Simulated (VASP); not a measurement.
# SiMo3 (Pm-3n) in VASP: single point with r2SCAN

Aim: the single point of SiMo3 with r2SCAN.

All numbers are computed with VASP 6.6.1; they aren't measurements. Logs are shortened: lines on timing, memory, paths and dates and some standing lists are left out, and cuts for length are marked.

## 1. The cell of the first run

It takes space group Pm-3n (No. 223, cubic). The conventional cell has a = 4.885 Å, b = 4.885 Å, c = 4.885 Å, α = 90.00°, β = 90.00°, γ = 90.00°. Si (site symmetry m-3) has 12 Mo at 2.73 Å within 3.6 Å. Within 3.2 Å of Mo (site symmetry -4m2) lie 10 Mo at 2.44 to 2.99 Å and 4 Si at 2.73 Å.

## 2. Single point, r2SCAN

Input file POSCAR:

```
SiMo3
1.0
    4.8849994621      0.0000000000      0.0000000000
    0.0000000000      4.8849994621      0.0000000000
    0.0000000000      0.0000000000      4.8849994621
Si Mo
2 6
Direct
    0.5000000000      0.5000000000      0.5000000000
    0.0000000000      0.0000000000      0.0000000000
    0.0000000000      0.5000000000      0.2500000000
    0.0000000000      0.5000000000      0.7500000000
    0.5000000000      0.7500000000      0.0000000000
    0.5000000000      0.2500000000      0.0000000000
    0.7500000000      0.0000000000      0.5000000000
    0.2500000000      0.0000000000      0.5000000000
```

Input file INCAR.step1:

```
SYSTEM = SiMo3
PREC = Accurate
ENCUT = 520
ISMEAR = 0
SIGMA = 0.1
LREAL = .False.
LASPH = .True.
NELM = 100
NBANDS = 56
GGA = PE
ALGO = Normal
EDIFF = 1E-4
LWAVE = .True.
LCHARG = .False.
```

Input file INCAR.step2:

```
SYSTEM = SiMo3
PREC = Accurate
ENCUT = 520
EDIFF = 1E-6
ISMEAR = 0
SIGMA = 0.1
LREAL = .False.
LASPH = .True.
NELM = 100
ALGO = Normal
ISIF = 2
LWAVE = .False.
LCHARG = .True.
METAGGA = R2SCAN
LMIXTAU = .True.
LELF = .True.
LVHAR = .True.
NBANDS = 56
ISTART = 1
```

Input file KPOINTS:

```
regular mesh
0
Gamma
  8 8 8
  0 0 0
```

Potentials or basis: VASP PAW PBE potentials, release 64 (Si, Mo_sv).

Command:

```console
$ cat potpaw_PBE.64/Si/POTCAR potpaw_PBE.64/Mo_sv/POTCAR > POTCAR
$ cp INCAR.step1 INCAR
$ mpirun -np 1 vasp_std > vasp.out
$ cp INCAR.step2 INCAR
$ mpirun -np 1 vasp_std > vasp.out
```

OUTCAR:

```text
SYSTEM = SiMo3
   PREC = Accurate
   ENCUT = 520
   EDIFF = 1E-6
   ISMEAR = 0
   LREAL = .False.
   LASPH = .True.
   NELM = 100
   ISIF = 2
   METAGGA = R2SCAN
   ISTART = 1

 ion  position               nearest neighbor table
   1  0.500  0.500  0.500-   3 2.73   4 2.73   5 2.73   6 2.73   7 2.73   8 2.73   5 2.73   6 2.73
                             7 2.73   8 2.73   3 2.73   4 2.73
   2  0.000  0.000  0.000-   3 2.73   4 2.73   5 2.73   6 2.73   7 2.73   8 2.73   7 2.73   8 2.73
                             3 2.73   4 2.73   5 2.73   6 2.73
   3  0.000  0.500  0.250-   4 2.44   4 2.44   1 2.73   2 2.73   2 2.73   1 2.73   8 2.99   5 2.99
                             6 2.99   7 2.99   8 2.99   7 2.99   5 2.99   6 2.99
   4  0.000  0.500  0.750-   3 2.44   3 2.44   1 2.73   2 2.73   2 2.73   1 2.73   8 2.99   5 2.99
                             6 2.99   7 2.99   8 2.99   7 2.99   5 2.99   6 2.99
   5  0.500  0.750  0.000-   6 2.44   6 2.44   1 2.73   1 2.73   2 2.73   2 2.73   8 2.99   4 2.99
                             7 2.99   8 2.99   3 2.99   7 2.99   3 2.99   4 2.99
   6  0.500  0.250  0.000-   5 2.44   5 2.44   1 2.73   1 2.73   2 2.73   2 2.73   8 2.99   4 2.99
                             7 2.99   8 2.99   3 2.99   7 2.99   3 2.99   4 2.99
   7  0.750  0.000  0.500-   8 2.44   8 2.44   1 2.73   2 2.73   1 2.73   2 2.73   3 2.99   4 2.99
                             5 2.99   6 2.99   5 2.99   3 2.99   4 2.99   6 2.99
   8  0.250  0.000  0.500-   7 2.44   7 2.44   1 2.73   2 2.73   1 2.73   2 2.73   3 2.99   4 2.99
                             5 2.99   6 2.99   5 2.99   3 2.99   4 2.99   6 2.99

  LATTYP: Found a simple cubic cell.
 ALAT       =     4.8849994621

  Lattice vectors:

 A1 = (   4.8849994621,   0.0000000000,   0.0000000000)
 A2 = (   0.0000000000,   4.8849994621,   0.0000000000)
 A3 = (   0.0000000000,   0.0000000000,   4.8849994621)

Analysis of symmetry for initial positions (statically):
=====================================================================
 Subroutine PRICEL returns:
 Original cell was already a primitive cell.

 Routine SETGRP: Setting up the symmetry group for a
 simple cubic supercell.

 Subroutine GETGRP returns: Found 48 space group operations
 (whereof 24 operations were pure point group operations)
 out of a pool of 48 trial point group operations.

The static configuration has the point symmetry T_h .
 The point group associated with its full space group is O_h .

Analysis of symmetry for dynamics (positions and initial velocities):
=====================================================================
 Subroutine PRICEL returns:
 Original cell was already a primitive cell.

 Routine SETGRP: Setting up the symmetry group for a
 simple cubic supercell.

 Subroutine GETGRP returns: Found 48 space group operations
 (whereof 24 operations were pure point group operations)
 out of a pool of 48 trial point group operations.

The dynamic configuration has the point symmetry T_h .
 The point group associated with its full space group is O_h .

 Subroutine INISYM returns: Found 48 space group operations
 (whereof 24 operations are pure point group operations),
 and found     1 'primitive' translations

----------------------------------------------------------------------------------------

                                     Primitive cell

  volume of cell :     116.5718

  direct lattice vectors                    reciprocal lattice vectors
     4.884999462  0.000000000  0.000000000     0.204708313  0.000000000  0.000000000
     0.000000000  4.884999462  0.000000000     0.000000000  0.204708313  0.000000000
     0.000000000  0.000000000  4.884999462     0.000000000  0.000000000  0.204708313

  length of vectors
     4.884999462  4.884999462  4.884999462     0.204708313  0.204708313  0.204708313

  position of ions in fractional coordinates (direct lattice)
     0.500000000  0.500000000  0.500000000
     0.000000000  0.000000000  0.000000000
     0.000000000  0.500000000  0.250000000
     0.000000000  0.500000000  0.750000000
     0.500000000  0.750000000  0.000000000
     0.500000000  0.250000000  0.000000000
     0.750000000  0.000000000  0.500000000
     0.250000000  0.000000000  0.500000000

  ion indices of the primitive-cell ions
   primitive index   ion index
                 1           1
                 2           2
                 3           3
                 4           4
                 5           5
                 6           6
                 7           7
                 8           8

----------------------------------------------------------------------------------------

 KPOINTS: regular mesh

Automatic generation of k-mesh.
 Grid dimensions read from file:
 generate k-points for:    8    8    8

 Generating k-lattice:

  Cartesian coordinates                     Fractional coordinates (reciprocal lattice)
     0.025588539  0.000000000  0.000000000     0.125000000  0.000000000  0.000000000
     0.000000000  0.025588539  0.000000000     0.000000000  0.125000000  0.000000000
     0.000000000  0.000000000  0.025588539     0.000000000  0.000000000  0.125000000

  Length of vectors
     0.025588539  0.025588539  0.025588539

  Shift w.r.t. Gamma in fractional coordinates (k-lattice)
     0.000000000  0.000000000  0.000000000

 Subroutine IBZKPT returns following result:
 ===========================================

 Found     35 irreducible k-points:

 Following reciprocal coordinates:
            Coordinates               Weight
  0.000000  0.000000  0.000000      1.000000
  0.125000  0.000000  0.000000      6.000000
  0.250000  0.000000  0.000000      6.000000
  0.375000  0.000000  0.000000      6.000000
  0.500000  0.000000  0.000000      3.000000
  0.125000  0.125000  0.000000     12.000000
[... 16 lines left out ...]
  0.375000  0.375000  0.125000     24.000000
  0.500000  0.375000  0.125000     24.000000
 [... further k-points ...]
   k-points           NKPTS =     35   k-points in BZ     NKDIM =     35   number of bands    NBANDS=     56
   number of dos      NEDOS =    301   number of ions     NIONS =      8
   total plane-waves  NPLWV =  46656
   dimension x,y,z NGX =    36 NGY =   36 NGZ =   36
   dimension x,y,z NGXF=    72 NGYF=   72 NGZF=   72
   ions per type =               2   6
   NGX,Y,Z   is equivalent  to a cutoff of  12.25, 12.25, 12.25 a.u.
   NGXF,Y,Z  is equivalent  to a cutoff of  24.50, 24.50, 24.50 a.u.
 SYSTEM =  SiMo3
   PREC   = accura    normal or accurate (medium, high low for compatibility)
   ISTART =      1    job   : 0-new  1-cont  2-samecut
   ICHARG =      0    charge: 1-file 2-atom 10-const
   ISPIN  =      1    spin polarized calculation?
   LNONCOLLINEAR =      F non collinear calculations
   LSORBIT =      F    spin-orbit coupling
   LASPH  =      T    aspherical Exc in radial PAW
   ENCUT  =  520.0 eV  38.22 Ry    6.18 a.u.   9.08  9.08  9.08*2*pi/ulx,y,z
   NELM   =    100;   NELMIN=  2; NELMDL=  0     # of ELM steps
   EDIFF  = 0.1E-05   stopping-criterion for ELM
   LREAL  =      F    real-space projection
   EDIFFG = 0.1E-04   stopping-criterion for IOM
   NSW    =      0    number of steps for IOM
   IBRION =     -1    ionic relax: 0-MD 1-quasi-New 2-CG
   NFREE  =      0    steps in history (QN), initial steepest desc. (CG)
   ISIF   =      2    stress and relaxation
   ISYM   =      2    0-nonsym 1-usesym 2-fastsym
   POTIM  = 0.5000    time-step for ionic-motion
   TEBEG  =    0.0;   TEEND  =   0.0 temperature during run
   PSTRESS=    0.0 pullay stress
   NELECT =      92.0000    total number of electrons
   NUPDOWN=      -1.0000    fix difference up-down
   EMIN   =  10.00;   EMAX   =-10.00  energy-range for DOS
   EFERMI =   0.00;   METHOD = LEGACY
   ISMEAR =     0;   SIGMA  =   0.10  broadening in eV -4-tet -1-fermi 0-gaus
   EFERMI_NEDOS =   21; number of points for ismear=-14 and -15
   IALGO  =     38    algorithm
   IMIX   =      4    mixing-type and parameters
     AMIX     =   0.40;   BMIX     =  1.00
     AMIX_MAG =   1.60;   BMIX_MAG =  1.00
  volume/ion in A,a.u.               =      14.57        98.33
  Fermi-wavevector in a.u.,A,eV,Ry     =   1.512886  2.858940 31.141349  2.288825
  Thomas-Fermi vector in A             =   2.622751
   LORBIT       =      0    0 simple, 1 ext, 2 COOP (PROOUT), +10 PAW based schemes
   METAGGA = R2SCAN    functional components
   LHFCALC =     F    Hartree Fock is set to
   AEXX    =    0.0000 exact exchange contribution
   IVDW    =     0    specifies the selected vdW correction
   LEPSILON=     F    determine dielectric tensor
   LRPA    =     F    only Hartree local field effects (RPA)
 non-spin polarized calculation
 Gauss-broadening in eV      SIGMA  =   0.10
  energy-cutoff  :      520.00
  volume of cell :      116.57
 maximum number of plane-waves:      3178
   NGX = 19   NGY = 19   NGZ = 19

 number of electron      91.9999980 magnetization

 Free energy of the ion-electron system (eV)
  ---------------------------------------------------
  ext. energy  EPLUGINS =         0.00000000
  ---------------------------------------------------
  free energy    TOTEN  =      -176.60639042 eV

  energy without entropy =     -176.58501882  energy(sigma->0) =     -176.59570462

 E-fermi :  12.8172     XC(G=0): -14.2782

 val. band max:       12.8092843128   @ k =   0.5000   0.3750   0.0000
 cond. band min:      12.8188558084   @ k =   0.5000   0.1250   0.1250
 fundamental gap:      0.0095714956
 Fermi energy:        12.8171669631

 k-point     1 :       0.0000    0.0000    0.0000
  band No.  band energies     occupation
      1     -50.4545      2.00000
      2     -50.3239      2.00000
      3     -50.3239      2.00000
      4     -49.9607      2.00000
      5     -49.9607      2.00000
      6     -49.9607      2.00000
[... 48 lines left out ...]
     55      15.6974      0.00000
     56      15.7171      0.00000

 k-point     2 :       0.1250    0.0000    0.0000
  band No.  band energies     occupation
      1     -50.4465      2.00000
      2     -50.3277      2.00000
      3     -50.3137      2.00000
      4     -49.9764      2.00000
      5     -49.9607      2.00000
      6     -49.9607      2.00000
[... 48 lines left out ...]
     55      15.6280      0.00000
     56      15.7558      0.00000
[... 1237 lines left out ...]
     55      15.2991      0.00000
     56      15.4887      0.00000

 k-point    24 :       0.5000    0.3750    0.1250
  band No.  band energies     occupation
      1     -50.3543      2.00000
      2     -50.2589      2.00000
      3     -50.1671      2.00000
      4     -50.1618      2.00000
      5     -50.0832      2.00000
      6     -49.9767      2.00000
[... 48 lines left out ...]
     55      15.1223      0.00000
     56      15.5281      0.00000

 [... further k-points ...]
[... 5 lines left out ...]
  --------------------------------------------------------------------------------------
  -------------------------------------------------------------------------------------
  Total        0.7090880      0.7090880      0.7090880      0.0000000      0.0000000      0.0000000
  in kB        9.7457929      9.7457929      9.7457929      0.0000000      0.0000000      0.0000000
  external PRESSURE =       9.7457929 kB  Pullay stress =       0.0000000 kB

 VOLUME and BASIS-vectors are now :
 -----------------------------------------------------------------------------
  energy-cutoff  :      520.00
  volume of cell :      116.57
      direct lattice vectors                 reciprocal lattice vectors
     4.884999462  0.000000000  0.000000000     0.204708313  0.000000000  0.000000000
     0.000000000  4.884999462  0.000000000     0.000000000  0.204708313  0.000000000
     0.000000000  0.000000000  4.884999462     0.000000000  0.000000000  0.204708313

 POSITION                                       TOTAL-FORCE (eV/Angst)
 -----------------------------------------------------------------------------------
      2.44250      2.44250      2.44250         0.000000     -0.000000      0.000000
      0.00000      0.00000      0.00000         0.000000     -0.000000      0.000000
      0.00000      2.44250      1.22125         0.000000      0.000000      0.000000
      0.00000      2.44250      3.66375        -0.000000      0.000000     -0.000000
      2.44250      3.66375      0.00000         0.000000     -0.000000      0.000000
      2.44250      1.22125      0.00000        -0.000000      0.000000     -0.000000
      3.66375      0.00000      2.44250         0.000000      0.000000     -0.000000
      1.22125      0.00000      2.44250        -0.000000     -0.000000      0.000000
 -----------------------------------------------------------------------------------
    total drift:                                0.000000      0.000000     -0.000000

  FREE ENERGIE OF THE ION-ELECTRON SYSTEM (eV)
  ---------------------------------------------------
  free  energy   TOTEN  =      -176.6063904183 eV

  energy  without entropy=     -176.5850188210  energy(sigma->0) =     -176.59570462
```

Run time: 6.9 min. Hardware: 1 thread of Intel Xeon Platinum 8259CL at 2.50GHz (Skylake/Cascade Lake), shared host; peak memory 0.32 GiB.

What came out:

```yaml
Free_energy: -176.6064 eV
Pressure: 1.0 GPa
Band_gap_on_the_k_mesh: zero (bands 46 and 47 overlap by 2.67 eV)
```

Caveat: the PAW data sets were made with another functional, which shifts forces and pressure a little.
